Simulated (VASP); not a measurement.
# PbS2 (R-3m) in VASP: settings compared

PbS2 is run at these levels: PBE, r2SCAN; tasks: single point.

Everything below comes from runs of VASP 6.6.1. Logs are shortened: lines on timing, memory, paths and dates and some standing lists are left out, and cuts for length are marked.

**1. The cell of the first run**

It takes space group R-3m (No. 166, trigonal). The conventional cell has a = 3.820 Å, b = 3.820 Å, c = 17.692 Å, α = 90.00°, β = 90.00°, γ = 120.00°. Within 3.5 Å of Pb (site symmetry -3m) lie 6 S at 2.68 Å. Within 3.5 Å of S (site symmetry 3m) lie 3 Pb at 2.68 Å.

**2. Single point, PBE**

File INCAR:

```
SYSTEM = PbS2
PREC     = Accurate       ! precision mode
ENCUT    = 500            ! plane-wave cutoff, eV
EDIFF    = 1E-6           ! SCF threshold, eV
ISMEAR   = -1             ! smearing method
SIGMA    = 0.02           ! smearing width, eV
LREAL    = .FALSE.        ! projectors in reciprocal space
LASPH    = .TRUE.         ! aspherical terms in the spheres
NELM     = 120            ! most SCF steps
ALGO     = Normal         ! electronic algorithm
ISIF     = 2              ! what is computed and relaxed
LWAVE    = .FALSE.        ! write WAVECAR
LCHARG   = .FALSE.        ! write CHGCAR
GGA      = PE             ! functional
NBANDS   = 20             ! bands
GGA_COMPAT= .FALSE.
```

File KPOINTS:

```
regular mesh
0
G
  6 6 6
  0 0 0
```

File POSCAR:

```
PbS2
1.0
    1.9098773928      1.1026682268      5.8973836876
   -1.9098773928      1.1026682268      5.8973836876
    0.0000000000     -2.2053364537      5.8973836876
Pb S
1 2
Direct
    0.0000000000      0.0000000000      0.0000000000
    0.2472450489      0.2472450489      0.2472450489
    0.7527549511      0.7527549511      0.7527549511
```

Potentials or basis: VASP PAW PBE potentials, release 64 (Pb_d, S).

Launch:

```sh
cat potpaw_PBE.64/Pb_d/POTCAR potpaw_PBE.64/S/POTCAR > POTCAR
mpirun -np 1 vasp_std > vasp.out
```

OUTCAR:

```text
SYSTEM = PbS2
   PREC = Accurate
   ENCUT = 500
   EDIFF = 1E-6
   ISMEAR = -1
   LREAL = .FALSE.
   LASPH = .TRUE.
   NELM = 120
   ISIF = 2
   GGA = PE

 ion  position               nearest neighbor table
   1  0.000  0.000  0.000-   3 2.68   2 2.68   3 2.68   3 2.68   2 2.68   2 2.68
   2  0.247  0.247  0.247-   1 2.68   1 2.68   1 2.68
   3  0.753  0.753  0.753-   1 2.68   1 2.68   1 2.68

  LATTYP: Found a trigonal (rhomboedric) cell.
 ALAT       =     6.2962404046
 COS(alpha) =     0.8159743469

  Lattice vectors:

 A1 = (   1.9098773928,   1.1026682268,   5.8973836876)
 A2 = (  -1.9098773928,   1.1026682268,   5.8973836876)
 A3 = (   0.0000000000,  -2.2053364537,   5.8973836876)

Analysis of symmetry for initial positions (statically):
=====================================================================
 Subroutine PRICEL returns:
 Original cell was already a primitive cell.

 Routine SETGRP: Setting up the symmetry group for a
 trigonal (rhombohedral) supercell.

 Subroutine GETGRP returns: Found 12 space group operations
 (whereof 12 operations were pure point group operations)
 out of a pool of 12 trial point group operations.

The static configuration has the point symmetry D_3d.

Analysis of symmetry for dynamics (positions and initial velocities):
=====================================================================
 Subroutine PRICEL returns:
 Original cell was already a primitive cell.

 Routine SETGRP: Setting up the symmetry group for a
 trigonal (rhombohedral) supercell.

 Subroutine GETGRP returns: Found 12 space group operations
 (whereof 12 operations were pure point group operations)
 out of a pool of 12 trial point group operations.

The dynamic configuration has the point symmetry D_3d.

 Subroutine INISYM returns: Found 12 space group operations
 (whereof 12 operations are pure point group operations),
 and found     1 'primitive' translations

----------------------------------------------------------------------------------------

                                     Primitive cell

  volume of cell :      74.5180

  direct lattice vectors                    reciprocal lattice vectors
     1.909877393  1.102668227  5.897383688     0.261796910  0.151148516  0.056522240
    -1.909877393  1.102668227  5.897383688    -0.261796910  0.151148516  0.056522240
     0.000000000 -2.205336454  5.897383688     0.000000000 -0.302297033  0.056522240

  length of vectors
     6.296240405  6.296240405  6.296240405     0.307535786  0.307535786  0.307535786

  position of ions in fractional coordinates (direct lattice)
     0.000000000  0.000000000  0.000000000
     0.247245049  0.247245049  0.247245049
     0.752754951  0.752754951  0.752754951

  ion indices of the primitive-cell ions
   primitive index   ion index
                 1           1
                 2           2
                 3           3

----------------------------------------------------------------------------------------

 KPOINTS: regular mesh

Automatic generation of k-mesh.
 Grid dimensions read from file:
 generate k-points for:    6    6    6

 Generating k-lattice:

  Cartesian coordinates                     Fractional coordinates (reciprocal lattice)
     0.043632818  0.025191419  0.009420373     0.166666667 -0.000000000  0.000000000
    -0.043632818  0.025191419  0.009420373    -0.000000000  0.166666667  0.000000000
     0.000000000 -0.050382839  0.009420373     0.000000000  0.000000000  0.166666667

  Length of vectors
     0.051255964  0.051255964  0.051255964

  Shift w.r.t. Gamma in fractional coordinates (k-lattice)
     0.000000000  0.000000000  0.000000000

 Subroutine IBZKPT returns following result:
 ===========================================

 Found     32 irreducible k-points:

 Following reciprocal coordinates:
            Coordinates               Weight
  0.000000  0.000000  0.000000      1.000000
  0.166667 -0.000000  0.000000      6.000000
  0.333333 -0.000000  0.000000      6.000000
  0.500000 -0.000000  0.000000      3.000000
  0.166667  0.166667  0.000000      6.000000
  0.333333  0.166667  0.000000     12.000000
[... 16 lines left out ...]
  0.500000  0.500000  0.166667      6.000000
 -0.333333  0.500000  0.166667     12.000000
 [... further k-points ...]
   k-points           NKPTS =     32   k-points in BZ     NKDIM =     32   number of bands    NBANDS=     20
   number of dos      NEDOS =    301   number of ions     NIONS =      3
   total plane-waves  NPLWV = 110592
   dimension x,y,z NGX =    48 NGY =   48 NGZ =   48
   dimension x,y,z NGXF=    96 NGYF=   96 NGZF=   96
   ions per type =               1   2
   NGX,Y,Z   is equivalent  to a cutoff of  12.67, 12.67, 12.67 a.u.
   NGXF,Y,Z  is equivalent  to a cutoff of  25.35, 25.35, 25.35 a.u.
 SYSTEM =  PbS2
   PREC   = accura    normal or accurate (medium, high low for compatibility)
   ISTART =      0    job   : 0-new  1-cont  2-samecut
   ICHARG =      2    charge: 1-file 2-atom 10-const
   ISPIN  =      1    spin polarized calculation?
   LNONCOLLINEAR =      F non collinear calculations
   LSORBIT =      F    spin-orbit coupling
   LASPH  =      T    aspherical Exc in radial PAW
   ENCUT  =  500.0 eV  36.75 Ry    6.06 a.u.  11.48 11.48 11.48*2*pi/ulx,y,z
   NELM   =    120;   NELMIN=  2; NELMDL= -5     # of ELM steps
   EDIFF  = 0.1E-05   stopping-criterion for ELM
   LREAL  =      F    real-space projection
   EDIFFG = 0.1E-04   stopping-criterion for IOM
   NSW    =      0    number of steps for IOM
   IBRION =     -1    ionic relax: 0-MD 1-quasi-New 2-CG
   NFREE  =      0    steps in history (QN), initial steepest desc. (CG)
   ISIF   =      2    stress and relaxation
   ISYM   =      2    0-nonsym 1-usesym 2-fastsym
   POTIM  = 0.5000    time-step for ionic-motion
   TEBEG  =    0.0;   TEEND  =   0.0 temperature during run
   PSTRESS=    0.0 pullay stress
   NELECT =      26.0000    total number of electrons
   NUPDOWN=      -1.0000    fix difference up-down
   EMIN   =  10.00;   EMAX   =-10.00  energy-range for DOS
   EFERMI =   0.00;   METHOD = LEGACY
   ISMEAR =    -1;   SIGMA  =   0.02  broadening in eV -4-tet -1-fermi 0-gaus
   EFERMI_NEDOS =   21; number of points for ismear=-14 and -15
   IALGO  =     38    algorithm
   IMIX   =      4    mixing-type and parameters
     AMIX     =   0.40;   BMIX     =  1.00
     AMIX_MAG =   1.60;   BMIX_MAG =  1.00
  volume/ion in A,a.u.               =      24.84       167.62
  Fermi-wavevector in a.u.,A,eV,Ry     =   1.152512  2.177933 18.072413  1.328285
  Thomas-Fermi vector in A             =   2.289163
   LORBIT       =      0    0 simple, 1 ext, 2 COOP (PROOUT), +10 PAW based schemes
   GGA     = PE    functional components
   LHFCALC =     F    Hartree Fock is set to
   AEXX    =    0.0000 exact exchange contribution
   IVDW    =     0    specifies the selected vdW correction
   LEPSILON=     F    determine dielectric tensor
   LRPA    =     F    only Hartree local field effects (RPA)
 non-spin polarized calculation
  energy-cutoff  :      500.00
  volume of cell :       74.52
 maximum number of plane-waves:      1906
 NGX is ok and might be reduce to    48
   NGX = 23   NGY = 23   NGZ = 23

 number of electron      25.9999998 magnetization

 Free energy of the ion-electron system (eV)
  ---------------------------------------------------
  ext. energy  EPLUGINS =         0.00000000
  ---------------------------------------------------
  free energy    TOTEN  =       -11.60984720 eV

  energy without entropy =      -11.60940860  energy(sigma->0) =      -11.60962790

 E-fermi :   4.1320     XC(G=0):  -9.3758

 val. band max:        4.0746792217   @ k =  -0.1667   0.1667   0.0000
 cond. band min:       4.1737123531   @ k =   0.5000   0.5000   0.0000
 fundamental gap:      0.0990331314
 Fermi energy:         4.1319770328

 k-point     1 :       0.0000    0.0000    0.0000
  band No.  band energies     occupation
      1     -12.3276      2.00000
      2     -12.3276      2.00000
      3     -12.2728      2.00000
      4     -12.2092      2.00000
      5     -12.2092      2.00000
      6      -9.5382      2.00000
[... 12 lines left out ...]
     19      13.1858      0.00000
     20      13.1858      0.00000

 k-point     2 :       0.1667   -0.0000    0.0000
  band No.  band energies     occupation
      1     -12.3831      2.00000
      2     -12.3025      2.00000
      3     -12.2505      2.00000
      4     -12.2275      2.00000
      5     -12.2060      2.00000
      6      -9.2476      2.00000
[... 12 lines left out ...]
     19      13.5685      0.00000
     20      13.6329      0.00000

 k-point     3 :       0.3333   -0.0000    0.0000
  band No.  band energies     occupation
      1     -12.5038      2.00000
      2     -12.2768      2.00000
      3     -12.2689      2.00000
      4     -12.1883      2.00000
      5     -12.1738      2.00000
      6      -8.4277      2.00000
[... 12 lines left out ...]
     19      12.9898      0.00000
     20      14.0631      0.00000

 k-point     4 :       0.5000   -0.0000    0.0000
  band No.  band energies     occupation
      1     -12.5631      2.00000
      2     -12.2824      2.00000
      3     -12.2754      2.00000
      4     -12.1637      2.00000
      5     -12.1456      2.00000
      6      -7.6047      2.00000
[... 12 lines left out ...]
     19      13.3838      0.00000
     20      14.5967      0.00000

 k-point     5 :       0.1667    0.1667    0.0000
  band No.  band energies     occupation
      1     -12.3831      2.00000
      2     -12.3025      2.00000
      3     -12.2502      2.00000
      4     -12.2277      2.00000
      5     -12.2060      2.00000
      6      -9.2353      2.00000
[... 12 lines left out ...]
     19      13.4516      0.00000
     20      13.5642      0.00000
[... 353 lines left out ...]
      6      -7.6611      2.00000
[... 12 lines left out ...]
     19      12.9546      0.00000
     20      14.4611      0.00000

 k-point    22 :      -0.1667    0.3333    0.1667
  band No.  band energies     occupation
      1     -12.5104      2.00000
      2     -12.3235      2.00000
      3     -12.2570      2.00000
      4     -12.1878      2.00000
      5     -12.1577      2.00000
      6      -7.7960      2.00000
[... 12 lines left out ...]
     19      13.3291      0.00000
     20      13.6330      0.00000

 k-point    23 :       0.5000    0.5000    0.1667
  band No.  band energies     occupation
      1     -12.5041      2.00000
      2     -12.2765      2.00000
      3     -12.2687      2.00000
      4     -12.1878      2.00000
      5     -12.1738      2.00000
      6      -8.3208      2.00000
[... 12 lines left out ...]
     19      12.9878      0.00000
     20      14.3119      0.00000

 k-point    24 :      -0.3333    0.5000    0.1667
  band No.  band energies     occupation
      1     -12.5112      2.00000
      2     -12.3234      2.00000
      3     -12.2571      2.00000
      4     -12.1877      2.00000
      5     -12.1572      2.00000
      6      -7.6848      2.00000
[... 12 lines left out ...]
     19      13.1383      0.00000
     20      14.8612      0.00000

 [... further k-points ...]

------------------------ aborting loop because EDIFF is reached ----------------------------------------

  FORCE on cell =-STRESS in cart. coord.  units (eV):
  Direction    XX          YY          ZZ          XY          YZ          ZX
  --------------------------------------------------------------------------------------
  -------------------------------------------------------------------------------------
  Total        1.3235572      1.3235572      1.1860311      0.0000000     -0.0000000     -0.0000000
  in kB       28.4572099     28.4572099     25.5003223      0.0000000     -0.0000000     -0.0000000
  external PRESSURE =      27.4715807 kB  Pullay stress =       0.0000000 kB

 VOLUME and BASIS-vectors are now :
 -----------------------------------------------------------------------------
  energy-cutoff  :      500.00
  volume of cell :       74.52
      direct lattice vectors                 reciprocal lattice vectors
     1.909877393  1.102668227  5.897383688     0.261796910  0.151148516  0.056522240
    -1.909877393  1.102668227  5.897383688    -0.261796910  0.151148516  0.056522240
     0.000000000 -2.205336454  5.897383688     0.000000000 -0.302297033  0.056522240

 POSITION                                       TOTAL-FORCE (eV/Angst)
 -----------------------------------------------------------------------------------
      0.00000      0.00000      0.00000         0.000000     -0.000000      0.000000
      0.00000     -0.00000      4.37430         0.000000      0.000000     -0.182401
      0.00000     -0.00000     13.31785         0.000000     -0.000000      0.182401
 -----------------------------------------------------------------------------------
    total drift:                               -0.000000     -0.000000     -0.000000

  FREE ENERGIE OF THE ION-ELECTRON SYSTEM (eV)
  ---------------------------------------------------
  free  energy   TOTEN  =       -11.6098472024 eV

  energy  without entropy=      -11.6094086019  energy(sigma->0) =      -11.60962790
```

Run time: 2 min. Hardware: 1 thread of Intel Xeon 6975P-C, shared host; peak memory 0.32 GiB.

Results:

| Property | Result |
| --- | --- |
| Free energy | -11.6098 eV |
| Pressure | 2.7 GPa |
| Largest force | 0.182 eV/Å |
| Band gap on the k mesh | 0.10 eV, indirect (least direct gap 0.28 eV) |

Forces in eV/Å, atoms in the order of the input:
```
Pb   0.000  0.000  0.000
S    0.000  0.000 -0.182
S    0.000  0.000  0.182
```

Stress tensor (GPa, compression positive):
```
2.85 0.00 0.00
0.00 2.85 0.00
0.00 0.00 2.55
```

Levels at points of the mesh, in eV from the valence-band top:
| k point | band 11 | band 12 | band 13 | band 14 | band 15 | band 16 |
| --- | --- | --- | --- | --- | --- | --- |
| (0.00, 0.00, 0.00) | -0.46 | -0.46 | -0.16 | 0.35 | 3.26 | 5.01 |
| (0.50, 0.00, 0.00) | -2.26 | -1.34 | -0.73 | 0.93 | 4.40 | 6.44 |
| (0.50, 0.50, 0.00) | -1.88 | -0.29 | -0.18 | 0.10 | 3.94 | 5.73 |
| (0.50, 0.50, 0.50) | -1.01 | -0.27 | -0.27 | 1.85 | 3.46 | 5.20 |

Caveat: spin-orbit coupling is left out, which moves the levels of the heavy elements. A k mesh can miss the band edges.

(Part 1 of 2 ends here.)
